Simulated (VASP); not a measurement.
# MnNbB3 (P4mm) in VASP: single point with PBE

Aim: the single point of MnNbB3 with PBE.

Everything below comes from runs of VASP 6.6.1. Logs are shortened: lines on timing, memory, paths and dates and some standing lists are left out, and cuts for length are marked.

**1. The cell of the first run**

The structure is tetragonal, space group P4mm (No. 99). The conventional cell has a = 3.053 Å, b = 3.053 Å, c = 4.976 Å, α = 90.00°, β = 90.00°, γ = 90.00°. Mn (site symmetry 4mm) has 6 B at 2.11 to 2.58 Å and 4 Nb at 2.68 Å within 2.8 Å. Nb (site symmetry 4mm) has 8 B at 2.37 to 2.46 Å and 4 Mn at 2.68 Å and 4 Nb at 3.05 Å within 3.1 Å. B (site symmetry 2mm) has 6 B at 1.79 to 2.16 Å and 2 Mn at 2.11 Å and 2 Nb at 2.46 Å within 2.5 Å. B (site symmetry 4mm) has 4 B at 1.79 Å and 4 Nb at 2.37 Å and 1 Mn at 2.40 Å within 2.4 Å.

The cell was generated, and may not be a known phase.

**2. Single point, PBE, collinear spin, ferromagnetic start**

The input, INCAR:

```
PREC     = Accurate       # precision mode
ENCUT    = 500            # plane-wave cutoff, eV
EDIFF    = 1E-6           # SCF threshold, eV
ISMEAR   = 0              # smearing method
SIGMA    = 0.2            # smearing width, eV
LREAL    = False          # projectors in reciprocal space
LASPH    = True           # aspherical terms in the spheres
NELM     = 200            # most SCF steps
ALGO     = Normal         # electronic algorithm
ISIF     = 2              # what is computed and relaxed
LWAVE    = False          # write WAVECAR
LCHARG   = False          # write CHGCAR
ISPIN    = 2              # spin polarisation
MAGMOM   = 4 0 0 0 0      # initial moments
LORBIT   = 11             # projections on sites
LMAXMIX  = 4              # l up to which the mixer works
GGA      = PE             # functional
NBANDS   = 30             # bands
GGA_COMPAT= False
```

The input, KPOINTS:

```
Automatic mesh
0
Gamma
  5 5 4
```

The input, POSCAR:

```
MnNbB3
1.0
    3.0528576503      0.0000000000      0.0000000000
    0.0000000000      3.0528576503      0.0000000000
    0.0000000000      0.0000000000      4.9761179836
Mn Nb B
1 1 3
Direct
    0.0000000000      0.0000000000      0.9720526744
    0.5000000000      0.5000000000      0.6520730420
    0.5000000000      0.0000000000      0.2650689851
    0.0000000000      0.5000000000      0.2650689851
    0.0000000000      0.0000000000      0.4539383334
```

Potentials or basis: VASP PAW PBE potentials, release 64 (Mn_pv, Nb_sv, B).

Run with:

```console
cat potpaw_PBE.64/Mn_pv/POTCAR potpaw_PBE.64/Nb_sv/POTCAR potpaw_PBE.64/B/POTCAR > POTCAR
mpirun -np 1 vasp_std > vasp.out
```

OUTCAR:

```text
PREC = Accurate
   ENCUT = 500
   EDIFF = 1E-6
   ISMEAR = 0
   LREAL = False
   LASPH = True
   NELM = 200
   ISIF = 2
   ISPIN = 2
   LORBIT = 11
   GGA = PE

 ion  position               nearest neighbor table
   1  0.000  0.000  0.972-   3 2.11   4 2.11   4 2.11   3 2.11   5 2.40   5 2.58   2 2.68   2 2.68
                             2 2.68   2 2.68
   2  0.500  0.500  0.652-   5 2.37   5 2.37   5 2.37   5 2.37   4 2.46   4 2.46   3 2.46   3 2.46
                             1 2.68   1 2.68   1 2.68   1 2.68
   3  0.500  0.000  0.265-   5 1.79   5 1.79   1 2.11   1 2.11   4 2.16   4 2.16   4 2.16   4 2.16
                             2 2.46   2 2.46
   4  0.000  0.500  0.265-   5 1.79   5 1.79   1 2.11   1 2.11   3 2.16   3 2.16   3 2.16   3 2.16
                             2 2.46   2 2.46
   5  0.000  0.000  0.454-   3 1.79   4 1.79   4 1.79   3 1.79   2 2.37   2 2.37   2 2.37   2 2.37
                             1 2.40   1 2.58

  LATTYP: Found a simple tetragonal cell.
 ALAT       =     3.0528576503
 C/A-ratio  =     1.6299869020

  Lattice vectors:

 A1 = (   3.0528576503,   0.0000000000,   0.0000000000)
 A2 = (   0.0000000000,   3.0528576503,   0.0000000000)
 A3 = (   0.0000000000,   0.0000000000,   4.9761179836)

Analysis of symmetry for initial positions (statically):
=====================================================================
 Subroutine PRICEL returns:
 Original cell was already a primitive cell.

 Routine SETGRP: Setting up the symmetry group for a
 simple tetragonal supercell.

 Subroutine GETGRP returns: Found  8 space group operations
 (whereof  8 operations were pure point group operations)
 out of a pool of 16 trial point group operations.

The static configuration has the point symmetry C_4v.

Analysis of symmetry for dynamics (positions and initial velocities):
=====================================================================
 Subroutine PRICEL returns:
 Original cell was already a primitive cell.

 Routine SETGRP: Setting up the symmetry group for a
 simple tetragonal supercell.

 Subroutine GETGRP returns: Found  8 space group operations
 (whereof  8 operations were pure point group operations)
 out of a pool of 16 trial point group operations.

The dynamic configuration has the point symmetry C_4v.

Analysis of structural, dynamic, and magnetic symmetry:
=====================================================================
 Subroutine PRICEL returns:
 Original cell was already a primitive cell.

 Routine SETGRP: Setting up the symmetry group for a
 simple tetragonal supercell.

 Subroutine GETGRP returns: Found  8 space group operations
 (whereof  8 operations were pure point group operations)
 out of a pool of 16 trial point group operations.

The overall configuration has the point symmetry C_4v.

 Subroutine INISYM returns: Found  8 space group operations
 (whereof  8 operations are pure point group operations),
 and found     1 'primitive' translations

----------------------------------------------------------------------------------------

                                     Primitive cell

  volume of cell :      46.3771

  direct lattice vectors                    reciprocal lattice vectors
     3.052857650  0.000000000  0.000000000     0.327561948  0.000000000  0.000000000
     0.000000000  3.052857650  0.000000000     0.000000000  0.327561948  0.000000000
     0.000000000  0.000000000  4.976117984     0.000000000  0.000000000  0.200959865

  length of vectors
     3.052857650  3.052857650  4.976117984     0.327561948  0.327561948  0.200959865

  position of ions in fractional coordinates (direct lattice)
     0.000000000  0.000000000  0.972052674
     0.500000000  0.500000000  0.652073042
     0.500000000  0.000000000  0.265068985
     0.000000000  0.500000000  0.265068985
     0.000000000  0.000000000  0.453938333

  ion indices of the primitive-cell ions
   primitive index   ion index
                 1           1
                 2           2
                 3           3
                 4           4
                 5           5

----------------------------------------------------------------------------------------

 KPOINTS: Automatic mesh

Automatic generation of k-mesh.
 Grid dimensions read from file:
 generate k-points for:    5    5    4

 Generating k-lattice:

  Cartesian coordinates                     Fractional coordinates (reciprocal lattice)
     0.065512390  0.000000000  0.000000000     0.200000000  0.000000000  0.000000000
     0.000000000  0.065512390  0.000000000     0.000000000  0.200000000  0.000000000
     0.000000000  0.000000000  0.050239966     0.000000000  0.000000000  0.250000000

  Length of vectors
     0.065512390  0.065512390  0.050239966

  Shift w.r.t. Gamma in fractional coordinates (k-lattice)
     0.000000000  0.000000000  0.000000000

 Subroutine IBZKPT returns following result:
 ===========================================

 Found     18 irreducible k-points:

 Following reciprocal coordinates:
            Coordinates               Weight
  0.000000  0.000000  0.000000      1.000000
  0.200000  0.000000  0.000000      4.000000
  0.400000  0.000000  0.000000      4.000000
  0.200000  0.200000  0.000000      4.000000
  0.400000  0.200000  0.000000      8.000000
  0.400000  0.400000  0.000000      4.000000
[... 10 lines left out ...]
  0.400000  0.200000  0.500000      8.000000
  0.400000  0.400000  0.500000      4.000000
   k-points           NKPTS =     18   k-points in BZ     NKDIM =     18   number of bands    NBANDS=     30
   number of dos      NEDOS =    301   number of ions     NIONS =      5
   total plane-waves  NPLWV =  20736
   dimension x,y,z NGX =    24 NGY =   24 NGZ =   36
   dimension x,y,z NGXF=    48 NGYF=   48 NGZF=   72
   ions per type =               1   1   3
   NGX,Y,Z   is equivalent  to a cutoff of  13.07, 13.07, 12.03 a.u.
   NGXF,Y,Z  is equivalent  to a cutoff of  26.14, 26.14, 24.05 a.u.
 SYSTEM =  unknown system
   PREC   = accura    normal or accurate (medium, high low for compatibility)
   ISTART =      0    job   : 0-new  1-cont  2-samecut
   ICHARG =      2    charge: 1-file 2-atom 10-const
   ISPIN  =      2    spin polarized calculation?
   LNONCOLLINEAR =      F non collinear calculations
   LSORBIT =      F    spin-orbit coupling
   LASPH  =      T    aspherical Exc in radial PAW
   ENCUT  =  500.0 eV  36.75 Ry    6.06 a.u.   5.57  5.57  9.07*2*pi/ulx,y,z
   NELM   =    200;   NELMIN=  2; NELMDL= -5     # of ELM steps
   EDIFF  = 0.1E-05   stopping-criterion for ELM
   LREAL  =      F    real-space projection
   EDIFFG = 0.1E-04   stopping-criterion for IOM
   NSW    =      0    number of steps for IOM
   IBRION =     -1    ionic relax: 0-MD 1-quasi-New 2-CG
   NFREE  =      0    steps in history (QN), initial steepest desc. (CG)
   ISIF   =      2    stress and relaxation
   ISYM   =      2    0-nonsym 1-usesym 2-fastsym
   POTIM  = 0.5000    time-step for ionic-motion
   TEBEG  =    0.0;   TEEND  =   0.0 temperature during run
   PSTRESS=    0.0 pullay stress
   NELECT =      35.0000    total number of electrons
   NUPDOWN=      -1.0000    fix difference up-down
   EMIN   =  10.00;   EMAX   =-10.00  energy-range for DOS
   EFERMI =   0.00;   METHOD = LEGACY
   ISMEAR =     0;   SIGMA  =   0.20  broadening in eV -4-tet -1-fermi 0-gaus
   EFERMI_NEDOS =   21; number of points for ismear=-14 and -15
   IALGO  =     38    algorithm
   IMIX   =      4    mixing-type and parameters
     AMIX     =   0.40;   BMIX     =  1.00
     AMIX_MAG =   1.60;   BMIX_MAG =  1.00
  volume/ion in A,a.u.               =       9.28        62.59
  Fermi-wavevector in a.u.,A,eV,Ry     =   1.490492  2.816621 30.226237  2.221566
  Thomas-Fermi vector in A             =   2.603267
   LORBIT       =     11    0 simple, 1 ext, 2 COOP (PROOUT), +10 PAW based schemes
   GGA     = PE    functional components
   LHFCALC =     F    Hartree Fock is set to
   AEXX    =    0.0000 exact exchange contribution
   IVDW    =     0    specifies the selected vdW correction
   LEPSILON=     F    determine dielectric tensor
   LRPA    =     F    only Hartree local field effects (RPA)
 spin polarized calculation
 Gauss-broadening in eV      SIGMA  =   0.20
  energy-cutoff  :      500.00
  volume of cell :       46.38
 maximum number of plane-waves:      1198
 NGX is ok and might be reduce to    24

 number of electron      35.0000000 magnetization       0.2054817

 Free energy of the ion-electron system (eV)
  ---------------------------------------------------
  ext. energy  EPLUGINS =         0.00000000
  ---------------------------------------------------
  free energy    TOTEN  =       -39.54962913 eV

  energy without entropy =      -39.50442453  energy(sigma->0) =      -39.52702683

 E-fermi :  10.5507     XC(G=0): -13.0053

 val. band max:       10.5449991593   @ k =   0.0000   0.0000   0.0000
 cond. band min:      10.5619906482   @ k =   0.0000   0.0000   0.2500
 fundamental gap:      0.0169914890
 Fermi energy:        10.5507445312

 spin component 1

 k-point     1 :       0.0000    0.0000    0.0000
  band No.  band energies     occupation
      1     -44.2965      1.00000
      2     -37.5914      1.00000
      3     -37.3270      1.00000
      4     -37.3270      1.00000
      5     -20.4975      1.00000
      6     -20.1797      1.00000
[... 21 lines left out ...]
     28      18.4043      0.00000
     29      21.3099      0.00000

 k-point     2 :       0.2000    0.0000    0.0000
  band No.  band energies     occupation
      1     -44.2777      1.00000
      2     -37.5906      1.00000
      3     -37.3439      1.00000
      4     -37.3254      1.00000
      5     -20.4721      1.00000
      6     -20.3901      1.00000
[... 504 lines left out ...]
 k-point    18 :       0.4000    0.4000    0.5000
  band No.  band energies     occupation
      1     -44.1980      1.00000
      2     -37.5845      1.00000
      3     -37.3690      1.00000
      4     -37.3687      1.00000
      5     -20.6479      1.00000
      6     -20.6410      1.00000
[... 21 lines left out ...]
     28      20.3408      0.00000
     29      20.5419      0.00000
 Fermi energy:        10.5507445312

 spin component 2

 k-point     1 :       0.0000    0.0000    0.0000
  band No.  band energies     occupation
      1     -44.3138      1.00000
      2     -37.2971      1.00000
      3     -37.0693      1.00000
      4     -37.0693      1.00000
      5     -20.5256      1.00000
      6     -20.1951      1.00000
[... 21 lines left out ...]
     28      18.3970      0.00000
     29      21.3194      0.00000

 k-point     2 :       0.2000    0.0000    0.0000
  band No.  band energies     occupation
      1     -44.2951      1.00000
      2     -37.2964      1.00000
      3     -37.0865      1.00000
      4     -37.0677      1.00000
      5     -20.4997      1.00000
      6     -20.4059      1.00000
[... 504 lines left out ...]
 k-point    18 :       0.4000    0.4000    0.5000
  band No.  band energies     occupation
      1     -44.2154      1.00000
      2     -37.2900      1.00000
      3     -37.1120      1.00000
      4     -37.1117      1.00000
      5     -20.6631      1.00000
      6     -20.6561      1.00000
[... 21 lines left out ...]
     28      20.3665      0.00000
     29      20.5907      0.00000
 [bands above 29 left out]

------------------------ aborting loop because EDIFF is reached ----------------------------------------

  FORCE on cell =-STRESS in cart. coord.  units (eV):
  Direction    XX          YY          ZZ          XY          YZ          ZX
  --------------------------------------------------------------------------------------
  -------------------------------------------------------------------------------------
  Total       -0.1619046     -0.1619046      0.1832324      0.0000000      0.0000000      0.0000000
  in kB       -5.5932721     -5.5932721      6.3300780      0.0000000      0.0000000      0.0000000
  external PRESSURE =      -1.6188221 kB  Pullay stress =       0.0000000 kB

 VOLUME and BASIS-vectors are now :
 -----------------------------------------------------------------------------
  energy-cutoff  :      500.00
  volume of cell :       46.38
      direct lattice vectors                 reciprocal lattice vectors
     3.052857650  0.000000000  0.000000000     0.327561948  0.000000000  0.000000000
     0.000000000  3.052857650  0.000000000     0.000000000  0.327561948  0.000000000
     0.000000000  0.000000000  4.976117984     0.000000000  0.000000000  0.200959865

 POSITION                                       TOTAL-FORCE (eV/Angst)
 -----------------------------------------------------------------------------------
      0.00000      0.00000      4.83705        -0.000000     -0.000000      0.005279
      1.52643      1.52643      3.24479        -0.000000      0.000000     -0.027967
      1.52643      0.00000      1.31901         0.000000      0.000000     -0.008051
      0.00000      1.52643      1.31901        -0.000000     -0.000000     -0.008051
      0.00000      0.00000      2.25885        -0.000000     -0.000000      0.038791
 -----------------------------------------------------------------------------------
    total drift:                                0.000000      0.000000      0.000203

  FREE ENERGIE OF THE ION-ELECTRON SYSTEM (eV)
  ---------------------------------------------------
  free  energy   TOTEN  =       -39.5496291332 eV

  energy  without entropy=      -39.5044245348  energy(sigma->0) =      -39.52702683

 total charge

# of ion       s       p       d       tot
------------------------------------------
    1        0.356   6.379   5.275  12.010
    2        2.185   6.062   2.549  10.795
    3        0.663   1.167   0.000   1.830
    4        0.663   1.167   0.000   1.830
    5        0.677   1.308   0.000   1.985
--------------------------------------------------
tot          4.543  16.082   7.823  28.449

 magnetization (x)

# of ion       s       p       d       tot
------------------------------------------
    1        0.001  -0.000   0.250   0.251
    2       -0.001  -0.001  -0.024  -0.027
    3       -0.002  -0.004   0.000  -0.006
    4       -0.002  -0.004   0.000  -0.006
    5        0.002   0.002   0.000   0.003
--------------------------------------------------
tot         -0.003  -0.007   0.226   0.216
```

It took 98 s on 1 thread of Intel Xeon (Emerald Rapids), shared host; peak memory 0.19 GiB.

What came out:

| Quantity | Value |
| --- | --- |
| Free energy | -39.5496 eV |
| Pressure | -0.2 GPa |
| Largest force | 0.039 eV/Å |
| Net moment | 0.21 μB per cell |
| Site moments | Mn +0.25; Nb -0.03; B -0.01, +0.00 (each value once) μB |
| Valence electrons inside the program's atomic spheres | Mn 12.01; Nb 10.79; B 1.83, 1.99 (each value once) |

Forces on the atoms (eV/Å):
```
Mn   0.000  0.000  0.005
Nb   0.000  0.000 -0.028
B    0.000  0.000 -0.008
B    0.000  0.000 -0.008
B    0.000  0.000  0.039
```

Levels at points of the mesh, in eV from the Fermi level:
Spin up:
```tsv
k point	band 14	band 15	band 16	band 17	band 18	band 19	band 20	band 21	band 22	band 23
(0.00, 0.00, 0.00)	-2.02	-1.89	-0.44	-0.44	-0.27	1.78	1.78	2.02	2.75	2.92
(0.00, 0.00, 0.50)	-2.46	-1.01	-1.01	-0.47	-0.24	1.23	2.69	3.65	3.65	3.65
```
Spin down:
```tsv
k point	band 13	band 14	band 15	band 16	band 17	band 18	band 19	band 20	band 21	band 22
(0.00, 0.00, 0.00)	-4.23	-1.95	-1.71	-0.29	-0.29	-0.01	1.76	1.76	2.14	2.77
(0.00, 0.00, 0.50)	-4.05	-2.39	-0.90	-0.90	-0.30	0.03	1.23	2.71	3.66	3.67
```

Caveat: the k points lie up to 0.41 Å⁻¹ apart.
